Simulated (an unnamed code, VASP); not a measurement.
## Two plane-wave programs on La2AsN

INCAR

```
ALGO     = Normal         # electronic algorithm
EDIFF    = 1E-6           # SCF threshold, eV
ENCUT    = 600            # plane-wave cutoff, eV
GGA      = PE             # functional
GGA_COMPAT= F            
ISIF     = 2              # what is computed and relaxed
ISMEAR   = -1             # smearing method
LASPH    = T              # aspherical terms in the spheres
LCHARG   = F              # write CHGCAR
LMAXMIX  = 6              # l up to which the mixer works
LREAL    = F              # projectors in reciprocal space
LWAVE    = F              # write WAVECAR
NBANDS   = 24             # bands
NELM     = 200            # most SCF steps
PREC     = Accurate       # precision mode
SIGMA    = 0.02           # smearing width, eV
```

File KPOINTS:

```
k-points
0
Gamma
  6 6 4
```

Contents of POSCAR:

```
La2AsN
1.0
    4.1957695945      0.0000000000      0.0000000000
    0.0000000000      4.1957695945      0.0000000000
    0.0000000000      0.0000000000      5.9570000468
N La As
1 2 1
Direct
    0.0000000000      0.0000000000      0.0000000000
    0.0000000000      0.0000000000      0.5000000000
    0.5000000000      0.5000000000      0.0000000000
    0.5000000000      0.5000000000      0.5000000000
```

Input for the unnamed code:

```yaml
crystal:
  lattice:
    - [4.1957695945, 0.0, 0.0]
    - [0.0, 4.1957695945, 0.0]
    - [0.0, 0.0, 5.9570000468]
  atoms:
    - { symbol: "N", position: [0.0, 0.0, 0.0] }
    - { symbol: La, position: [0.0, 0.0, 0.5] }
    - { symbol: As, position: [0.5, 0.5, 0.5] }
    - { symbol: La, position: [0.5, 0.5, 0.0] }
kpoints:
  mp_grid: { grid: [6, 6, 4] }
hamiltonian:
  xc: pbe
scf:
  occupations: { method: fermi_dirac, width: 0.02 }
  n_extra_bands: 5
output:
  forces: true
  stress: true
  eigenvalues: true
```

Alike in both runs: task single point; functional PBE; k mesh 6 × 6 × 4; occupations fermi-dirac, width 0.02 eV; no spin polarisation.

|  | VASP | unnamed code |
| --- | --- | --- |
| version | VASP 6.6.1 | unnamed code |
| potentials or method | VASP PAW PBE potentials, release 64 (N, La, As) | plane waves, PAW |
| plane-wave cutoff (eV) | 600 | 420 |
| valence electrons in the cell | 32 | 42 |

|  | VASP | unnamed code | unnamed code less VASP |
| --- | --- | --- | --- |
| pressure (GPa) | -4.2 | -4.1 | +0.11 |

VASP's potentials hold 32 valence electrons a cell and the unnamed code's 42, so a difference there can come from the potentials and not from the codes.

Neither program's run includes spin-orbit coupling.

Time and hardware:

- unnamed code: 2.6 s of wall time on 2 threads of an Arm Neoverse V2, started by `dft run input.yaml --threads 2 --pin off --max-ram 2764MiB --backend cpu --events-out ev --progress --plain --runs-dir out`.

Each time is that of a single run on a shared host, so it is rough. A time includes anything else that the run computed. The unnamed code was a development build. These times show the scale of the cost.
